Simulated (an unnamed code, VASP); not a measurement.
Two plane-wave programs on Cd8H

```
Cd H
1.0
     3.36565    1.94316    4.83592
    -3.36565    1.94316    4.83592
     0.00000   -3.88632    4.83592
Cd H
8 1
Direct
  0.99956 0.99956 0.99956
  0.99523 0.99523 0.50535
  0.99523 0.50535 0.99523
  0.99465 0.50477 0.50477
  0.50535 0.99523 0.99523
  0.50477 0.99465 0.50477
  0.50477 0.50477 0.99465
  0.50044 0.50044 0.50044
  0.25000 0.25000 0.25000
```

Alike in both runs: functional PBE; k mesh 6 × 6 × 6; occupations gaussian, width 0.1 eV; no spin polarisation.

The unnamed code relaxed the structure, and its values are those at the end. VASP's run is a single point on that final structure, the one shown.

```csv
,VASP,unnamed code
version,VASP 6.6.1,unnamed code
potentials or method,"VASP PAW PBE potentials, release 64 (Cd, H)","scalar-relativistic, plane waves, PAW"
plane-wave cutoff (eV),520,420
valence electrons in the cell,97,161
```

```csv
,VASP,unnamed code,unnamed code less VASP
gap on the k mesh at the Fermi level (eV),none,none,-
pressure (GPa),0.2,0.0,-0.24
rms of the force components (eV/Å),0.011,0.011,+0.0001
```

A gap of «none» marks a metal or a gap that the smearing closes. VASP's potentials hold 97 valence electrons a cell and the unnamed code's 161, so a difference there can come from the potentials and not from the codes.

Time and hardware:

|  | unnamed code | VASP |
| --- | --- | --- |
| wall time | 26 s | not given |
| run on | 2 threads | 1 core |
| processor | Arm Neoverse V2 | virtual AMD Turin |
| launch command | `dft run input.yaml --threads 2 --pin off --max-ram 5120MiB --backend cpu --events-out ev --progress --plain --runs-dir out` | `mpirun -np 1 vasp_std > vasp.out` |

Each time is that of a single run on a shared host, so it is rough. The unnamed code's time covers its whole relaxation, of 2 steps. The unnamed code was a development build.
